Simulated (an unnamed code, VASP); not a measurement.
One calculation of Ti16SO31, two programs

```xyz
48
Lattice="0.0000 9.1850 5.4470 5.1450 0.0000 5.4470 5.1450 9.1850 0.0000" Properties=species:S:1:pos:R:3 pbc="T T T"
Ti    5.7984   10.3515    4.8315
Ti    5.7984   10.3515   10.2785
Ti    3.2259   12.6110    6.0625
Ti    8.3709   12.6110    6.0625
Ti    4.4916    5.7590    3.3390
Ti    9.6366   14.9440    8.7860
Ti    7.0641    8.0185    7.5550
Ti    7.0641   17.2035    7.5550
Ti    4.4916    8.0185    0.6155
Ti    4.4916    8.0185    6.0625
Ti    1.9191    5.7590    4.8315
Ti    7.0641    5.7590    4.8315
Ti    0.6534    3.4260    2.1080
Ti    5.7984   12.6110    7.5550
Ti    3.2259    1.1665    3.3390
Ti    3.2259   10.3515    3.3390
S     7.5374   11.2976    4.8751
O     2.3924   11.2976    4.8751
O     4.9649   11.6649    6.0189
O     4.9649    2.4800    6.0189
O     2.7526    6.7051    3.2954
O     7.8976   15.8901    8.7424
O     5.3251    7.0724    7.5986
O     5.3251    7.0724    2.1516
O     7.8976    7.0724    6.0189
O     2.7526    7.0725    6.0189
O     5.3251   15.8901    4.8751
O     5.3251    6.7050    4.8751
O     2.3924    2.4800    2.1516
O     7.5374   11.6650    7.5986
O     4.9649   11.2975    8.7424
O     4.9649   11.2976    3.2954
O     9.3639    9.2769    4.6027
O     4.2189    9.2768    4.6027
O     6.7914    4.5007    6.2913
O     6.7914   13.6857    6.2913
O     0.9261    4.6844    3.5678
O     6.0711   13.8694    9.0148
O     3.4986    9.0931    1.8792
O     3.4986    9.0932    7.3262
O     6.0711    9.0931    6.2913
O     0.9261    9.0932    6.2913
O     3.4986    4.6844    4.6027
O     3.4986   13.8694    4.6027
O     4.2189    4.5007    1.8792
O     9.3639   13.6857    7.3262
O     6.7914    9.2769    3.5678
O     6.7914    9.2769    9.0148
```

Alike in both runs: task electric field gradients; functional PBE; k mesh 3 × 3 × 3; occupations fermi-dirac, width 0.01 eV; no spin polarisation.

|  | VASP | unnamed code |
| --- | --- | --- |
| version | VASP 6.6.1 | unnamed code |
| potentials or method | VASP PAW PBE potentials, release 64 (Ti_sv, S, O) | plane-wave PAW, scalar-relativistic |
| plane-wave cutoff (eV) | 520 | 420 |
| valence electrons in the cell | 384 | 384 |

|  | VASP | unnamed code | unnamed code less VASP |
| --- | --- | --- | --- |
| gap on the k mesh at the Fermi level (eV) | 1.99 | 2.01 | +0.020 |
| pressure (GPa) | 12.8 | 12.1 | -0.63 |
| traceless stress, the component that is largest in VASP (GPa) | 4.88 | 4.92 | +0.041 |
| rms of the force components (eV/Å) | 1.244 | 1.249 | +0.0044 |
| size of Vzz on the site where it differs most (V/Å²) | 58.9 | 50.7 | -8.20 |

Atom by atom the forces differ by 0.021 eV/Å (rms over components).

Cost of the runs:

|  | VASP | unnamed code |
| --- | --- | --- |
| wall time | not given | 38 s |
| run on | 1 MPI rank | 4 threads |
| processor | AMD EPYC 7R13 (Zen 3) | AMD EPYC 9R45 (Zen 5) |
| GPUs | 1 NVIDIA H100 GPU | none |
| launch command | `mpirun -np 1 vasp_std > vasp.out` | `dft run input.yaml --threads 4 --pin off --max-ram 8192MiB --backend cpu --events-out ev --progress --plain --runs-dir out` |

Each run was timed once on a host shared with other jobs, which can slow it. A run may also have computed things that aren't shown. The unnamed code was a development build.
